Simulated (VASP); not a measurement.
Crystal: In2Se3.

```
In Se
1.0
     2.30988   -4.06764    0.00000
     2.30988    4.06764    0.00000
     0.00000    0.00000    7.23813
In Se
2 3
Cartesian
  0.0000 0.0000 0.0000
  0.0000 0.0000 3.6191
  2.3099 0.0000 3.6191
  2.3099 2.0004 3.6191
  2.3099 -2.0004 3.6191
```

The cell was built from a structure type or drawn by symmetry, and may not be a known phase.

```yaml
Program: VASP 6.6.1
Task: relaxation of cell and atoms
Functional: PBE
Potentials_or_basis: VASP PAW PBE potentials, release 64 (In_d, Se)
Cutoff: 600 eV
k_mesh: 4 × 4 × 4
Occupations: gaussian, width 0.1 eV
Spin: no spin polarisation
```

At the start: pressure 58.1 GPa; volume 27.20 Å³/atom.

Q: How do energy, volume and symmetry change on relaxing?

A: Over 15 steps the energy falls by 3056.5 meV/atom and the volume is 36.64 Å³/atom (+34.7 %); space group Cmmm (No. 65, to 0.1 Å) before and after.

The path:
```tsv
step	energy change (eV)	largest force (eV/Å)	pressure (GPa)	volume (Å³)
1	0.0000	1.1528	58.10	136.02
2	-9.1042	0.1098	-5.47	386.94
3	-14.6549	0.1152	-2.06	232.02
4	-14.7244	0.1163	-1.56	227.17
5	-14.7760	0.1366	0.14	214.86
6	-14.7828	0.1312	-0.24	217.27
7	-14.9949	0.0650	-1.21	216.29
8	-15.0077	0.1220	-1.39	215.88
9	-15.1218	0.1156	-0.86	204.91
10	-15.2176	0.1304	0.13	190.42
11	-15.0324	0.2676	3.92	162.77
12	-15.2289	0.1464	0.51	186.09
13	-15.2767	0.0127	-0.12	182.49
14	-15.2820	0.0158	-0.01	183.41
15	-15.2825	0.0209	-0.05	183.22
```

Final structure:
```
CELL_PARAMETERS angstrom
2.78437 -5.48255 0.00000
2.78437 5.48255 0.00000
0.00000 0.00000 6.00108
ATOMIC_POSITIONS crystal
In 0.00000 0.00000 0.00000
In 0.00000 0.00000 0.50000
Se 0.50000 0.50000 0.50000
Se 0.25063 0.74937 0.50000
Se 0.74937 0.25063 0.50000
```

Caveat: the k points lie up to 0.32 Å⁻¹ apart in the final cell, too coarse for converged energies and pressures of a metal; the volume moved by over 15 % at a fixed basis, so the end points are rough.

Run time: the PBE cell relaxation behind this (5 atoms in its input) needed 12 min of wall time on one MPI rank of Intel Xeon 6975P-C (Granite Rapids). The command was `mpirun -np 1 vasp_std > vasp.out`. The host was shared with other jobs.
